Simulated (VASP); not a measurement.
HfH3F: single point with PBE

Crystal: HfH3F.

```
Hf H F
1.0
    -1.60041    1.60041    3.78619
     1.60041   -1.60041    3.78619
     1.60041    1.60041   -3.78619
Hf H F
1 3 1
Direct
  0.75000 0.25000 0.50000
  0.39039 0.39039 0.00000
  0.60961 0.60961 0.00000
  0.25000 0.75000 0.50000
  0.00000 0.00000 0.00000
```

The cell was built from a structure type or drawn by symmetry, and may not be a known phase.

```json
{"Program": "VASP 6.6.1", "Task": "single point", "Functional": "PBE", "Potentials or basis": "VASP PAW PBE potentials, release 64 (Hf_pv, H, F)", "Cutoff": "600 eV", "k mesh": "5 × 5 × 5", "Occupations": "gaussian, width 0.15 eV", "Spin": "no spin polarisation", "Dipole correction": "no", "Further INCAR settings": "ALGO = Normal; EDIFF = 1e-06; NBANDS = 18"}
```

```yaml
Pressure: -1.7 GPa
Largest_force: 0.047 eV/Å
Band_gap_on_the_k_mesh: 0.92 eV (least direct gap 1.45 eV)
```

Forces in eV/Å, atoms in the order of the input:
```
Hf   0.000  0.000  0.000
H    0.000  0.000 -0.047
H    0.000  0.000  0.047
H    0.000  0.000  0.000
F    0.000  0.000  0.000
```

Stress tensor (GPa, compression positive):
```
-1.43  0.00  0.00
 0.00 -1.43  0.00
 0.00  0.00 -2.15
```

Levels at points of the mesh, in eV from the valence-band top:
```tsv
k point	band 6	band 7	band 8	band 9	band 10	band 11	band 12	band 13	band 14	band 15
(0.00, 0.00, 0.00)	-7.10	-6.12	-6.12	-3.99	-2.30	3.17	3.17	3.82	4.84	4.97
```

It took 17 s on 1 thread of AMD EPYC 9R45 (Zen 5), with other jobs on the host, peak memory 0.17 GiB.

Caveat: the k points lie up to 0.43 Å⁻¹ apart; spin-orbit coupling is left out, which moves the levels of the heavy elements; an odd mesh through Γ misses points on the zone boundary, where band edges can lie.
